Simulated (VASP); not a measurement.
# ZnSe (zincblende type) (F-43m) in VASP: a series of runs, part 2 of 2

VASP 6.6.1. The steps go on from the part before.

## 4. Single point, LDA (13.81 Å³/atom)

This run uses another cell than the first one, of 13.81 Å³/atom.

INCAR reads:

```
PREC = Accurate
ENCUT = 500
EDIFF = 1E-6
ISMEAR = -1
SIGMA = 0.08
LREAL = False
LASPH = True
NELM = 120
ALGO = Normal
ISIF = 2
LWAVE = False
LCHARG = False
NBANDS = 16
GGA_COMPAT = False
```

KPOINTS reads:

```
regular mesh
0
Gamma
  11 11 11
```

POSCAR reads:

```
ZnSe
1.0
    0.0000000000      2.3990942517      2.3990942517
    2.3990942517      0.0000000000      2.3990942517
    2.3990942517      2.3990942517      0.0000000000
Zn Se
1 1
Direct
    0.0000000000      0.0000000000      0.0000000000
    0.2500000000      0.2500000000      0.2500000000
```

Potentials or basis: VASP PAW LDA potentials, release 64 (Zn, Se).

Started as:

```bash
$ cat potpaw_LDA.64/Zn/POTCAR potpaw_LDA.64/Se/POTCAR > POTCAR
$ mpirun -np 1 vasp_std > vasp.out
```

OUTCAR:

```text
PREC = Accurate
   ENCUT = 500
   EDIFF = 1E-6
   ISMEAR = -1
   LREAL = False
   LASPH = True
   NELM = 120
   ISIF = 2

 ion  position               nearest neighbor table
   1  0.000  0.000  0.000-   2 2.08   2 2.08   2 2.08   2 2.08
   2  0.250  0.250  0.250-   1 2.08   1 2.08   1 2.08   1 2.08

  LATTYP: Found a face centered cubic cell.
 ALAT       =     4.7981885034

  Lattice vectors:

 A1 = (   0.0000000000,   2.3990942517,   2.3990942517)
 A2 = (   2.3990942517,   0.0000000000,   2.3990942517)
 A3 = (   2.3990942517,   2.3990942517,   0.0000000000)

Analysis of symmetry for initial positions (statically):
=====================================================================
 Subroutine PRICEL returns:
 Original cell was already a primitive cell.

 Routine SETGRP: Setting up the symmetry group for a
 face centered cubic supercell.

 Subroutine GETGRP returns: Found 24 space group operations
 (whereof 24 operations were pure point group operations)
 out of a pool of 48 trial point group operations.

The static configuration has the point symmetry T_d .

Analysis of symmetry for dynamics (positions and initial velocities):
=====================================================================
 Subroutine PRICEL returns:
 Original cell was already a primitive cell.

 Routine SETGRP: Setting up the symmetry group for a
 face centered cubic supercell.

 Subroutine GETGRP returns: Found 24 space group operations
 (whereof 24 operations were pure point group operations)
 out of a pool of 48 trial point group operations.

The dynamic configuration has the point symmetry T_d .

 Subroutine INISYM returns: Found 24 space group operations
 (whereof 24 operations are pure point group operations),
 and found     1 'primitive' translations

----------------------------------------------------------------------------------------

                                     Primitive cell

  volume of cell :      27.6167

  direct lattice vectors                    reciprocal lattice vectors
     0.000000000  2.399094252  2.399094252    -0.208411987  0.208411987  0.208411987
     2.399094252  0.000000000  2.399094252     0.208411987 -0.208411987  0.208411987
     2.399094252  2.399094252  0.000000000     0.208411987  0.208411987 -0.208411987

  length of vectors
     3.392831628  3.392831628  3.392831628     0.360980150  0.360980150  0.360980150

  position of ions in fractional coordinates (direct lattice)
     0.000000000  0.000000000  0.000000000
     0.250000000  0.250000000  0.250000000

  ion indices of the primitive-cell ions
   primitive index   ion index
                 1           1
                 2           2

----------------------------------------------------------------------------------------

 KPOINTS: regular mesh

Automatic generation of k-mesh.
 Grid dimensions read from file:
 generate k-points for:   11   11   11

 Generating k-lattice:

  Cartesian coordinates                     Fractional coordinates (reciprocal lattice)
    -0.018946544  0.018946544  0.018946544     0.090909091  0.000000000  0.000000000
     0.018946544 -0.018946544  0.018946544     0.000000000  0.090909091  0.000000000
     0.018946544  0.018946544 -0.018946544     0.000000000  0.000000000  0.090909091

  Length of vectors
     0.032816377  0.032816377  0.032816377

  Shift w.r.t. Gamma in fractional coordinates (k-lattice)
     0.000000000  0.000000000  0.000000000

 Subroutine IBZKPT returns following result:
 ===========================================

 Found     56 irreducible k-points:

 Following reciprocal coordinates:
            Coordinates               Weight
  0.000000  0.000000  0.000000      1.000000
  0.090909  0.000000  0.000000      8.000000
  0.181818  0.000000  0.000000      8.000000
  0.272727  0.000000  0.000000      8.000000
  0.363636  0.000000  0.000000      8.000000
  0.454545  0.000000  0.000000      8.000000
[... 16 lines left out ...]
 -0.272727  0.181818  0.000000     24.000000
 -0.181818  0.181818  0.000000     12.000000
 [... further k-points ...]
   k-points           NKPTS =     56   k-points in BZ     NKDIM =     56   number of bands    NBANDS=     16
   number of dos      NEDOS =    301   number of ions     NIONS =      2
   total plane-waves  NPLWV =  21952
   dimension x,y,z NGX =    28 NGY =   28 NGZ =   28
   dimension x,y,z NGXF=    56 NGYF=   56 NGZF=   56
   ions per type =               1   1
   NGX,Y,Z   is equivalent  to a cutoff of  13.72, 13.72, 13.72 a.u.
   NGXF,Y,Z  is equivalent  to a cutoff of  27.44, 27.44, 27.44 a.u.
 SYSTEM =  unknown system
   PREC   = accura    normal or accurate (medium, high low for compatibility)
   ISTART =      0    job   : 0-new  1-cont  2-samecut
   ICHARG =      2    charge: 1-file 2-atom 10-const
   ISPIN  =      1    spin polarized calculation?
   LNONCOLLINEAR =      F non collinear calculations
   LSORBIT =      F    spin-orbit coupling
   LASPH  =      T    aspherical Exc in radial PAW
   ENCUT  =  500.0 eV  36.75 Ry    6.06 a.u.   6.19  6.19  6.19*2*pi/ulx,y,z
   NELM   =    120;   NELMIN=  2; NELMDL= -5     # of ELM steps
   EDIFF  = 0.1E-05   stopping-criterion for ELM
   LREAL  =      F    real-space projection
   EDIFFG = 0.1E-04   stopping-criterion for IOM
   NSW    =      0    number of steps for IOM
   IBRION =     -1    ionic relax: 0-MD 1-quasi-New 2-CG
   NFREE  =      0    steps in history (QN), initial steepest desc. (CG)
   ISIF   =      2    stress and relaxation
   ISYM   =      2    0-nonsym 1-usesym 2-fastsym
   POTIM  = 0.5000    time-step for ionic-motion
   TEBEG  =    0.0;   TEEND  =   0.0 temperature during run
   PSTRESS=    0.0 pullay stress
   NELECT =      18.0000    total number of electrons
   NUPDOWN=      -1.0000    fix difference up-down
   EMIN   =  10.00;   EMAX   =-10.00  energy-range for DOS
   EFERMI =   0.00;   METHOD = LEGACY
   ISMEAR =    -1;   SIGMA  =   0.08  broadening in eV -4-tet -1-fermi 0-gaus
   EFERMI_NEDOS =   21; number of points for ismear=-14 and -15
   IALGO  =     38    algorithm
   IMIX   =      4    mixing-type and parameters
     AMIX     =   0.40;   BMIX     =  1.00
     AMIX_MAG =   1.60;   BMIX_MAG =  1.00
  volume/ion in A,a.u.               =      13.81        93.18
  Fermi-wavevector in a.u.,A,eV,Ry     =   1.419412  2.682299 27.412057  2.014729
  Thomas-Fermi vector in A             =   2.540435
   LORBIT       =      0    0 simple, 1 ext, 2 COOP (PROOUT), +10 PAW based schemes
   GGA     = CA    functional components
   LHFCALC =     F    Hartree Fock is set to
   AEXX    =    0.0000 exact exchange contribution
   IVDW    =     0    specifies the selected vdW correction
   LEPSILON=     F    determine dielectric tensor
   LRPA    =     F    only Hartree local field effects (RPA)
 non-spin polarized calculation
  energy-cutoff  :      500.00
  volume of cell :       27.62
 maximum number of plane-waves:       725
 NGX is ok and might be reduce to    28

 number of electron      18.0000013 magnetization

 Free energy of the ion-electron system (eV)
  ---------------------------------------------------
  ext. energy  EPLUGINS =         0.00000000
  ---------------------------------------------------
  free energy    TOTEN  =        -4.45508331 eV

  energy without entropy =       -4.45507981  energy(sigma->0) =       -4.45508156

 E-fermi :   8.1278     XC(G=0): -12.1103

 val. band max:        7.4798937508   @ k =   0.0000   0.0000   0.0000
 cond. band min:       8.7992939873   @ k =   0.4545   0.4545   0.0000
 fundamental gap:      1.3194002365
 Fermi energy:         8.1278279451

 k-point     1 :       0.0000    0.0000    0.0000
  band No.  band energies     occupation
      1     -10.5117      2.00000
      2      -2.4967      2.00000
      3      -2.4967      2.00000
      4      -2.4967      2.00000
      5      -1.5459      2.00000
      6      -1.5459      2.00000
[... 8 lines left out ...]
     15      19.9146      0.00000
     16      19.9146      0.00000

 k-point     2 :       0.0909    0.0000    0.0000
  band No.  band energies     occupation
      1     -10.3932      2.00000
      2      -2.5195      2.00000
      3      -2.4746      2.00000
      4      -2.4746      2.00000
      5      -1.5505      2.00000
      6      -1.5505      2.00000
[... 8 lines left out ...]
     15      18.8449      0.00000
     16      19.3546      0.00000
[... 387 lines left out ...]
      5      -1.6007      2.00000
      6      -1.4500      2.00000
[... 8 lines left out ...]
     15      21.3931      0.00000
     16      23.6296      0.00000

 k-point    24 :      -0.1818    0.1818    0.0000
  band No.  band energies     occupation
      1      -9.3757      2.00000
      2      -2.5968      2.00000
      3      -2.3384      2.00000
      4      -2.3138      2.00000
      5      -1.6124      2.00000
      6      -1.4868      2.00000
[... 8 lines left out ...]
     15      21.0591      0.00000
     16      22.4899      0.00000

 [... further k-points ...]
[... 5 lines left out ...]
  --------------------------------------------------------------------------------------
  -------------------------------------------------------------------------------------
  Total       15.5201033     15.5201033     15.5201033     -0.0000000      0.0000000     -0.0000000
  in kB      900.3953945    900.3953945    900.3953945     -0.0000000      0.0000000     -0.0000000
  external PRESSURE =     900.3953945 kB  Pullay stress =       0.0000000 kB

 VOLUME and BASIS-vectors are now :
 -----------------------------------------------------------------------------
  energy-cutoff  :      500.00
  volume of cell :       27.62
      direct lattice vectors                 reciprocal lattice vectors
     0.000000000  2.399094252  2.399094252    -0.208411987  0.208411987  0.208411987
     2.399094252  0.000000000  2.399094252     0.208411987 -0.208411987  0.208411987
     2.399094252  2.399094252  0.000000000     0.208411987  0.208411987 -0.208411987

 POSITION                                       TOTAL-FORCE (eV/Angst)
 -----------------------------------------------------------------------------------
      0.00000      0.00000      0.00000        -0.000000     -0.000000     -0.000000
      1.19955      1.19955      1.19955         0.000000      0.000000      0.000000
 -----------------------------------------------------------------------------------
    total drift:                                0.000003      0.000003      0.000003

  FREE ENERGIE OF THE ION-ELECTRON SYSTEM (eV)
  ---------------------------------------------------
  free  energy   TOTEN  =        -4.4550833141 eV

  energy  without entropy=       -4.4550798050  energy(sigma->0) =       -4.45508156
```

OSZICAR:

```text
N       E                     dE             d eps       ncg     rms          rms(c)
DAV:   1     0.925285433502E+02    0.92529E+02   -0.89378E+03  1808   0.150E+03
DAV:   2     0.465596883901E-01   -0.92482E+02   -0.87092E+02  1944   0.280E+02
DAV:   3    -0.501777482727E+01   -0.50643E+01   -0.50463E+01  2232   0.633E+01
DAV:   4    -0.504955249233E+01   -0.31778E-01   -0.31775E-01  2096   0.509E+00
DAV:   5    -0.504966759010E+01   -0.11510E-03   -0.11510E-03  2288   0.306E-01    0.136E+01
DAV:   6    -0.455903850035E+01    0.49063E+00   -0.73116E-01  2384   0.358E+01    0.915E+00
DAV:   7    -0.446771852689E+01    0.91320E-01   -0.35412E-01  2360   0.750E+00    0.322E+00
DAV:   8    -0.445673716983E+01    0.10981E-01   -0.14692E-02  2728   0.361E+00    0.596E-01
DAV:   9    -0.445512268462E+01    0.16145E-02   -0.33033E-03  1960   0.479E-01    0.781E-02
DAV:  10    -0.445508355966E+01    0.39125E-04   -0.26948E-04  2224   0.172E-01    0.619E-02
DAV:  11    -0.445508690911E+01   -0.33494E-05   -0.13231E-05  2112   0.447E-02    0.253E-02
DAV:  12    -0.445508334771E+01    0.35614E-05   -0.85660E-06  2560   0.428E-02    0.275E-03
DAV:  13    -0.445508331413E+01    0.33579E-07   -0.87683E-07  1160   0.129E-02
   1 F= -.44550833E+01 E0= -.44550816E+01  d E =-.350913E-05
```

stdout:

```text
POSCAR found type information on POSCAR ZnSe
 POSCAR found :  2 types and       2 ions
 scaLAPACK will be used
 LDA part: xc-table for (Slater(with rela. corr.)+CA(PZ))
 , standard interpolation
 POSCAR, INCAR and KPOINTS ok, starting setup
 FFT: planning ... GRIDC
 FFT: planning ... GRID_SOFT
 FFT: planning ... GRID
 WAVECAR not read
 entering main loop
```

Wall time 48 s (1 thread of Intel Xeon 8259CL, shared host); peak memory 0.15 GiB.

What came out:

* Free energy: -4.4551 eV
* Pressure: 90.0 GPa
* Band gap on the k mesh: 1.32 eV (least direct gap 3.40 eV)

Levels at points of the mesh, in eV from the valence-band top:
```
           k point  band 6  band 7  band 8  band 9  band 10  band 11  band 12  band 13
(0.00, 0.00, 0.00)   -9.03    0.00    0.00    0.00     3.40     5.08     5.08     5.08
```

Caveat: the cell stands under pressure; an odd mesh through Γ misses points on the zone boundary, where band edges can lie.

## 5. Single point, LDA (15.53 Å³/atom)

This run uses another cell than the first one, of 15.53 Å³/atom.

INCAR reads:

```
SYSTEM = ZnSe
ALGO = Normal
EDIFF = 1E-6
ENCUT = 500
GGA_COMPAT = .FALSE.
ISIF = 2
ISMEAR = -1
LASPH = .TRUE.
LCHARG = .FALSE.
LREAL = .FALSE.
LWAVE = .FALSE.
NBANDS = 16
NELM = 120
PREC = Accurate
SIGMA = 0.08
```

KPOINTS reads:

```
k-points
0
G
  11 11 11
  0 0 0
```

POSCAR reads:

```
ZnSe
1.0
    0.0000000000      2.4951585715      2.4951585715
    2.4951585715      0.0000000000      2.4951585715
    2.4951585715      2.4951585715      0.0000000000
Zn Se
1 1
Direct
    0.0000000000      0.0000000000      0.0000000000
    0.2500000000      0.2500000000      0.2500000000
```

Started as:

```bash
$ cat potpaw_LDA.64/Zn/POTCAR potpaw_LDA.64/Se/POTCAR > POTCAR
$ mpirun -np 1 vasp_std > vasp.out
```

Run time: 57 s. Hardware: 1 thread of Intel Xeon 8259CL, shared host; peak memory 0.16 GiB.

Results (log left out):

| Property | Result |
| --- | --- |
| Free energy | -5.9368 eV |
| Pressure | 50.9 GPa |
| Band gap on the k mesh | 1.76 eV (least direct gap 2.82 eV) |

Levels at points of the mesh, in eV from the valence-band top:
```
           k point  band 6  band 7  band 8  band 9  band 10  band 11  band 12  band 13
(0.00, 0.00, 0.00)   -8.12    0.00    0.00    0.00     2.82     5.32     5.32     5.32
```

Caveat: the cell stands under pressure; an odd mesh through Γ misses points on the zone boundary, where band edges can lie.

## 6. Single point, LDA (15.53 Å³/atom)

This run uses another cell than the first one, of 15.53 Å³/atom.

INCAR reads:

```
PREC = Accurate
ENCUT = 500
EDIFF = 1E-6
ISMEAR = -1
SIGMA = 0.08
LREAL = False
LASPH = True
NELM = 120
ALGO = Normal
ISIF = 2
LWAVE = False
LCHARG = True
GGA = CA
LELF = True
LVHAR = True
NBANDS = 16
GGA_COMPAT = False
```

KPOINTS reads:

```
regular mesh
0
Gamma
  11 11 11
```

POSCAR is that of step 5.

Potentials or basis: VASP PAW LDA potentials, release 64 (Zn, Se).

Started as:

```bash
$ cat potpaw_LDA.64/Zn/POTCAR potpaw_LDA.64/Se/POTCAR > POTCAR
$ mpirun -np 1 vasp_std > vasp.out
```

It took 54 s on 1 thread of Intel Xeon 8259CL, shared host; peak memory 0.16 GiB.

The run converged. Its results:

```yaml
Free_energy: -5.9368 eV
Pressure: 50.9 GPa
Band_gap_on_the_k_mesh: 1.76 eV (least direct gap 2.82 eV)
```

Levels at points of the mesh, in eV from the valence-band top:
```
           k point  band 6  band 7  band 8  band 9  band 10  band 11  band 12  band 13
(0.00, 0.00, 0.00)   -8.12    0.00    0.00    0.00     2.82     5.32     5.32     5.32
```

Caveat: the cell stands under pressure; an odd mesh through Γ misses points on the zone boundary, where band edges can lie.

## 7. Summary

```tsv
cell	gap on the mesh (eV)	pressure (GPa)
a = 3.226 Å, angles 60.0°, 2 atoms	0.69	169.4
a = 3.393 Å, angles 60.0°, 2 atoms	1.32	90.0
a = 3.529 Å, angles 60.0°, 2 atoms	1.76	50.9
```

Alike in all rows: task single point; level LDA; potentials or basis VASP PAW LDA potentials, release 64 (Zn, Se); no spin polarisation; k mesh 11 × 11 × 11; cutoff (eV) 500; smearing fermi-dirac 0.08 eV.

Caveats: the cell stands under pressure; an odd mesh through Γ misses points on the zone boundary, where band edges can lie; semilocal functionals underestimate gaps, and a narrow one can read as zero (at least some runs).

Total energies depend on the potentials used, so only differences within one code and one set of settings carry meaning.
